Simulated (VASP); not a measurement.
Write the native input for VASP 6.6.1 that does the following.

- Task: single point
- Functional: PBE
- Potentials or basis: VASP PAW PBE potentials, release 64 (Co, F)
- Cutoff: 520 eV
- k mesh: 6 × 6 × 6
- Occupations: gaussian, width 0.1 eV
- Spin: collinear spin, ferromagnetic start
- Starting moments: [2.06, 2.06, 0.11] μB
- Dipole correction: no
- Further INCAR settings: ALGO = Normal; EDIFF = 1e-06; NBANDS = 24

The structure of Co2F lies in POSCAR:

```
Co2F
1.0
    0.0000000000      2.6612360118      2.6612360118
    2.6612360118      0.0000000000      2.6612360118
    2.6612360118      2.6612360118      0.0000000000
Co F
2 1
Direct
    0.2500000000      0.2500000000      0.2500000000
    0.7500000000      0.7500000000      0.7500000000
    0.0000000000      0.0000000000      0.0000000000
```

These files were run (other wordings do the same):

INCAR

```
ALGO     = Normal         # electronic algorithm
EDIFF    = 1E-6           # SCF threshold, eV
ENCUT    = 520            # plane-wave cutoff, eV
GGA      = PE             # functional
ISIF     = 2              # what is computed and relaxed
ISMEAR   = 0              # smearing method
ISPIN    = 2              # spin polarisation
LASPH    = True           # aspherical terms in the spheres
LCHARG   = False          # write CHGCAR
LMAXMIX  = 4              # l up to which the mixer works
LORBIT   = 11             # projections on sites
LREAL    = False          # projectors in reciprocal space
LWAVE    = False          # write WAVECAR
MAGMOM   = 2.06 2.06 0.11 # initial moments
NBANDS   = 24             # bands
NELM     = 150            # most SCF steps
PREC     = Accurate       # precision mode
SIGMA    = 0.1            # smearing width, eV
```

KPOINTS

```
k-points
0
Gamma
  6 6 6
```

Potentials or basis: VASP PAW PBE potentials, release 64 (Co, F).

The run is started by

```console
$ cat potpaw_PBE.64/Co/POTCAR potpaw_PBE.64/F/POTCAR > POTCAR
$ mpirun -np 1 vasp_std > vasp.out
```

Results of the run:

| Quantity | Value |
| --- | --- |
| Pressure | -0.6 GPa |
| Net moment | 4.16 μB per cell |
| Site moments | Co +2.06; F +0.08 μB |
| Valence electrons inside the program's atomic spheres | Co 7.82; F 6.04 |

It took 15 s on 1 thread of AMD EPYC 9R45 (Zen 5), on a shared host, peak memory 0.15 GiB.
